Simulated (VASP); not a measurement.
# MoSe3 (Pm-3m) in VASP: single point with PBE

Aim: the single point of MoSe3 with PBE.

Program: VASP 6.6.1. These are calculated values, not measurements. Logs are shortened: lines on timing, memory, paths and dates and some standing lists are left out, and cuts for length are marked.

## 1. The cell of the first run

It takes space group Pm-3m (No. 221, cubic). Conventional cell: a = 4.945 Å, b = 4.945 Å, c = 4.945 Å, α = 90.00°, β = 90.00°, γ = 90.00°. Mo (site symmetry m-3m) has 6 Se at 2.47 Å within 3.3 Å. Within 3.3 Å of Se (site symmetry 4/mmm) lie 2 Mo at 2.47 Å.

## 2. Single point, PBE

Contents of POSCAR:

```
MoSe3
1.0
    4.9454467296      0.0000000000      0.0000000000
    0.0000000000      4.9454467296      0.0000000000
    0.0000000000      0.0000000000      4.9454467296
Mo Se
1 3
Direct
    0.0000000000      0.0000000000      0.0000000000
    0.0000000000      0.5000000000      0.0000000000
    0.0000000000      0.0000000000      0.5000000000
    0.5000000000      0.0000000000      0.0000000000
```

Contents of INCAR.step1:

```
PREC = Accurate
ENCUT = 520
EDIFF = 1E-6
ISMEAR = 0
SIGMA = 0.1
LREAL = False
LASPH = True
NELM = 60
ALGO = Normal
ISIF = 2
LWAVE = False
LCHARG = True
LMAXMIX = 4
GGA = PE
NBANDS = 24
```

Contents of KPOINTS.step1:

```
regular mesh
0
Gamma
  10 10 10
```

Contents of INCAR.step2:

```
PREC = Accurate
ENCUT = 520
EDIFF = 1E-6
ISMEAR = -5
SIGMA = 0.1
LREAL = False
LASPH = True
NELM = 60
ALGO = Normal
ISIF = 2
LWAVE = False
LCHARG = False
LMAXMIX = 4
GGA = PE
LORBIT = 11
NBANDS = 24
NEDOS = 2001
ICHARG = 11
```

Contents of KPOINTS.step2:

```
regular mesh
0
Gamma
  15 15 15
```

Potentials or basis: VASP PAW PBE potentials, release 64 (Mo_sv, Se).

Run with:

```console
$ cat potpaw_PBE.64/Mo_sv/POTCAR potpaw_PBE.64/Se/POTCAR > POTCAR
$ cp INCAR.step1 INCAR
$ cp KPOINTS.step1 KPOINTS
$ mpirun -np 1 vasp_std > vasp.out
$ cp INCAR.step2 INCAR
$ cp KPOINTS.step2 KPOINTS
$ mpirun -np 1 vasp_std > vasp.out
```

OUTCAR:

```text
PREC = Accurate
   ENCUT = 520
   EDIFF = 1E-6
   ISMEAR = -5
   LREAL = False
   LASPH = True
   NELM = 60
   ISIF = 2
   GGA = PE
   LORBIT = 11
   ICHARG = 11

 ion  position               nearest neighbor table
   1  0.000  0.000  0.000-   2 2.47   3 2.47   4 2.47   3 2.47   2 2.47   4 2.47
   2  0.000  0.500  0.000-   1 2.47   1 2.47
   3  0.000  0.000  0.500-   1 2.47   1 2.47
   4  0.500  0.000  0.000-   1 2.47   1 2.47

  LATTYP: Found a simple cubic cell.
 ALAT       =     4.9454467296

  Lattice vectors:

 A1 = (   4.9454467296,   0.0000000000,   0.0000000000)
 A2 = (   0.0000000000,   4.9454467296,   0.0000000000)
 A3 = (   0.0000000000,   0.0000000000,   4.9454467296)

Analysis of symmetry for initial positions (statically):
=====================================================================
 Subroutine PRICEL returns:
 Original cell was already a primitive cell.

 Routine SETGRP: Setting up the symmetry group for a
 simple cubic supercell.

 Subroutine GETGRP returns: Found 48 space group operations
 (whereof 48 operations were pure point group operations)
 out of a pool of 48 trial point group operations.

The static configuration has the point symmetry O_h .

Analysis of symmetry for dynamics (positions and initial velocities):
=====================================================================
 Subroutine PRICEL returns:
 Original cell was already a primitive cell.

 Routine SETGRP: Setting up the symmetry group for a
 simple cubic supercell.

 Subroutine GETGRP returns: Found 48 space group operations
 (whereof 48 operations were pure point group operations)
 out of a pool of 48 trial point group operations.

The dynamic configuration has the point symmetry O_h .

 Subroutine INISYM returns: Found 48 space group operations
 (whereof 48 operations are pure point group operations),
 and found     1 'primitive' translations

----------------------------------------------------------------------------------------

                                     Primitive cell

  volume of cell :     120.9530

  direct lattice vectors                    reciprocal lattice vectors
     4.945446730  0.000000000  0.000000000     0.202206202  0.000000000  0.000000000
     0.000000000  4.945446730  0.000000000     0.000000000  0.202206202  0.000000000
     0.000000000  0.000000000  4.945446730     0.000000000  0.000000000  0.202206202

  length of vectors
     4.945446730  4.945446730  4.945446730     0.202206202  0.202206202  0.202206202

  position of ions in fractional coordinates (direct lattice)
     0.000000000  0.000000000  0.000000000
     0.000000000  0.500000000  0.000000000
     0.000000000  0.000000000  0.500000000
     0.500000000  0.000000000  0.000000000

  ion indices of the primitive-cell ions
   primitive index   ion index
                 1           1
                 2           2
                 3           3
                 4           4

----------------------------------------------------------------------------------------

 KPOINTS: regular mesh

Automatic generation of k-mesh.
 Grid dimensions read from file:
 generate k-points for:   15   15   15

 Generating k-lattice:

  Cartesian coordinates                     Fractional coordinates (reciprocal lattice)
     0.013480413  0.000000000  0.000000000     0.066666667  0.000000000  0.000000000
     0.000000000  0.013480413  0.000000000     0.000000000  0.066666667  0.000000000
     0.000000000  0.000000000  0.013480413     0.000000000  0.000000000  0.066666667

  Length of vectors
     0.013480413  0.013480413  0.013480413

  Shift w.r.t. Gamma in fractional coordinates (k-lattice)
     0.000000000  0.000000000  0.000000000

 TETIRR: Found   1667 inequivalent tetrahedra from    20250

 Subroutine IBZKPT returns following result:
 ===========================================

 Found    120 irreducible k-points:

 Following reciprocal coordinates:
            Coordinates               Weight
  0.000000  0.000000  0.000000      1.000000
  0.066667  0.000000  0.000000      6.000000
  0.133333  0.000000  0.000000      6.000000
  0.200000  0.000000  0.000000      6.000000
  0.266667  0.000000  0.000000      6.000000
  0.333333  0.000000  0.000000      6.000000
[... 16 lines left out ...]
  0.266667  0.200000  0.000000     24.000000
  0.333333  0.200000  0.000000     24.000000
 [... further k-points ...]
   k-points           NKPTS =    120   k-points in BZ     NKDIM =    120   number of bands    NBANDS=     24
   number of dos      NEDOS =   2001   number of ions     NIONS =      4
   total plane-waves  NPLWV =  64000
   dimension x,y,z NGX =    40 NGY =   40 NGZ =   40
   dimension x,y,z NGXF=    80 NGYF=   80 NGZF=   80
   ions per type =               1   3
   NGX,Y,Z   is equivalent  to a cutoff of  13.45, 13.45, 13.45 a.u.
   NGXF,Y,Z  is equivalent  to a cutoff of  26.89, 26.89, 26.89 a.u.
 SYSTEM =  unknown system
   PREC   = accura    normal or accurate (medium, high low for compatibility)
   ISTART =      0    job   : 0-new  1-cont  2-samecut
   ICHARG =     11    charge: 1-file 2-atom 10-const
   ISPIN  =      1    spin polarized calculation?
   LNONCOLLINEAR =      F non collinear calculations
   LSORBIT =      F    spin-orbit coupling
   LASPH  =      T    aspherical Exc in radial PAW
   ENCUT  =  520.0 eV  38.22 Ry    6.18 a.u.   9.20  9.20  9.20*2*pi/ulx,y,z
   NELM   =     60;   NELMIN=  2; NELMDL=  0     # of ELM steps
   EDIFF  = 0.1E-05   stopping-criterion for ELM
   LREAL  =      F    real-space projection
   EDIFFG = 0.1E-04   stopping-criterion for IOM
   NSW    =      0    number of steps for IOM
   IBRION =     -1    ionic relax: 0-MD 1-quasi-New 2-CG
   NFREE  =      0    steps in history (QN), initial steepest desc. (CG)
   ISIF   =      2    stress and relaxation
   ISYM   =      2    0-nonsym 1-usesym 2-fastsym
   POTIM  = 0.5000    time-step for ionic-motion
   TEBEG  =    0.0;   TEEND  =   0.0 temperature during run
   PSTRESS=    0.0 pullay stress
   NELECT =      32.0000    total number of electrons
   NUPDOWN=      -1.0000    fix difference up-down
   EMIN   =  10.00;   EMAX   =-10.00  energy-range for DOS
   EFERMI =   0.00;   METHOD = LEGACY
   ISMEAR =    -5;   SIGMA  =   0.10  broadening in eV -4-tet -1-fermi 0-gaus
   EFERMI_NEDOS =   21; number of points for ismear=-14 and -15
   IALGO  =     38    algorithm
   IMIX   =      4    mixing-type and parameters
     AMIX     =   0.40;   BMIX     =  1.00
     AMIX_MAG =   1.60;   BMIX_MAG =  1.00
  volume/ion in A,a.u.               =      30.24       204.06
  Fermi-wavevector in a.u.,A,eV,Ry     =   1.050959  1.986025 15.027849  1.104516
  Thomas-Fermi vector in A             =   2.185983
   LORBIT       =     11    0 simple, 1 ext, 2 COOP (PROOUT), +10 PAW based schemes
   GGA     = PE    functional components
   LHFCALC =     F    Hartree Fock is set to
   AEXX    =    0.0000 exact exchange contribution
   IVDW    =     0    specifies the selected vdW correction
   LEPSILON=     F    determine dielectric tensor
   LRPA    =     F    only Hartree local field effects (RPA)
 non-spin polarized calculation
 Fermi weights with tetrahedron method with Bloechl corrections
  energy-cutoff  :      520.00
  volume of cell :      120.95
 maximum number of plane-waves:      3278
 NGX is ok and might be reduce to    40

 number of electron      32.0000000 magnetization

 Free energy of the ion-electron system (eV)
  ---------------------------------------------------
  ext. energy  EPLUGINS =         0.00000000
  ---------------------------------------------------
  free energy    TOTEN  =       -20.87410531 eV

  energy without entropy =      -20.87410531  energy(sigma->0) =      -20.87410531

 E-fermi :   2.3003     XC(G=0):  -8.3103

 val. band max:        2.3213156761   @ k =   0.4000   0.4000   0.3333
 cond. band min:       2.3016809455   @ k =   0.2000   0.2000   0.2000
 fundamental gap:     -0.0196347306
 Fermi energy:         2.3002750706

 k-point     1 :       0.0000    0.0000    0.0000
  band No.  band energies     occupation
      1     -59.7460      2.00000
      2     -33.8415      2.00000
      3     -33.8415      2.00000
      4     -33.8415      2.00000
      5     -11.4890      2.00000
      6     -10.2126      2.00000
[... 16 lines left out ...]
     23       7.8310      0.00000
     24       9.1680      0.00000

 k-point     2 :       0.0667    0.0000    0.0000
  band No.  band energies     occupation
      1     -59.7460      2.00000
      2     -33.8416      2.00000
      3     -33.8415      2.00000
      4     -33.8415      2.00000
      5     -11.4738      2.00000
      6     -10.2119      2.00000
[... 16 lines left out ...]
     23       7.9406      0.00000
     24       9.1919      0.00000

 k-point     3 :       0.1333    0.0000    0.0000
  band No.  band energies     occupation
      1     -59.7460      2.00000
      2     -33.8418      2.00000
      3     -33.8415      2.00000
      4     -33.8415      2.00000
      5     -11.4302      2.00000
      6     -10.2100      2.00000
[... 16 lines left out ...]
     23       8.2567      0.00000
     24       9.2643      0.00000
[... 514 lines left out ...]
 k-point    23 :       0.2667    0.2000    0.0000
  band No.  band energies     occupation
      1     -59.7461      2.00000
      2     -33.8425      2.00000
      3     -33.8421      2.00000
      4     -33.8413      2.00000
      5     -11.1523      2.00000
      6     -10.1957      2.00000
[... 16 lines left out ...]
     23       9.6888      0.00000
     24       9.9923      0.00000

 k-point    24 :       0.3333    0.2000    0.0000
  band No.  band energies     occupation
      1     -59.7462      2.00000
      2     -33.8429      2.00000
      3     -33.8420      2.00000
      4     -33.8412      2.00000
      5     -11.0701      2.00000
      6     -10.1926      2.00000
[... 16 lines left out ...]
     23       9.7740      0.00000
     24      10.3607      0.00000

 [... further k-points ...]

------------------------ aborting loop because EDIFF is reached ----------------------------------------

  FORCE on cell =-STRESS in cart. coord.  units (eV):
  Direction    XX          YY          ZZ          XY          YZ          ZX
  --------------------------------------------------------------------------------------
  -------------------------------------------------------------------------------------
  Total        0.5067624      0.5067624      0.5067624      0.0000000      0.0000000     -0.0000000
  in kB        6.7127172      6.7127172      6.7127172      0.0000000      0.0000000     -0.0000000
  external PRESSURE =       6.7127172 kB  Pullay stress =       0.0000000 kB

 VOLUME and BASIS-vectors are now :
 -----------------------------------------------------------------------------
  energy-cutoff  :      520.00
  volume of cell :      120.95
      direct lattice vectors                 reciprocal lattice vectors
     4.945446730  0.000000000  0.000000000     0.202206202  0.000000000  0.000000000
     0.000000000  4.945446730  0.000000000     0.000000000  0.202206202  0.000000000
     0.000000000  0.000000000  4.945446730     0.000000000  0.000000000  0.202206202

 POSITION                                       TOTAL-FORCE (eV/Angst)
 -----------------------------------------------------------------------------------
      0.00000      0.00000      0.00000         0.000000      0.000000      0.000000
      0.00000      2.47272      0.00000         0.000000      0.000000      0.000000
      0.00000      0.00000      2.47272         0.000000      0.000000      0.000000
      2.47272      0.00000      0.00000         0.000000      0.000000      0.000000
 -----------------------------------------------------------------------------------
    total drift:                                0.000000     -0.000000     -0.000000

  FREE ENERGIE OF THE ION-ELECTRON SYSTEM (eV)
  ---------------------------------------------------
  free  energy   TOTEN  =       -20.8741053122 eV

  energy  without entropy=      -20.8741053122  energy(sigma->0) =      -20.87410531

 total charge

# of ion       s       p       d       tot
------------------------------------------
    1        2.282   6.182   3.878  12.342
    2        1.473   2.292   0.037   3.802
    3        1.473   2.292   0.037   3.802
    4        1.473   2.292   0.037   3.802
--------------------------------------------------
tot          6.699  13.058   3.990  23.747
```

It took 2.1 min on 1 thread of Intel Xeon 6975P-C (Granite Rapids), shared host; peak memory 0.46 GiB.

Results:

```
Valence electrons inside the program's atomic spheres : Mo 12.34; Se 3.80
```

Levels at points of the mesh, in eV from the Fermi level:
```csv
k point,band 12,band 13,band 14,band 15,band 16,band 17,band 18,band 19,band 20,band 21
"(0.00, 0.00, 0.00)",-1.59,-1.59,-0.95,-0.95,-0.95,-0.25,-0.25,-0.25,0.18,0.18
```
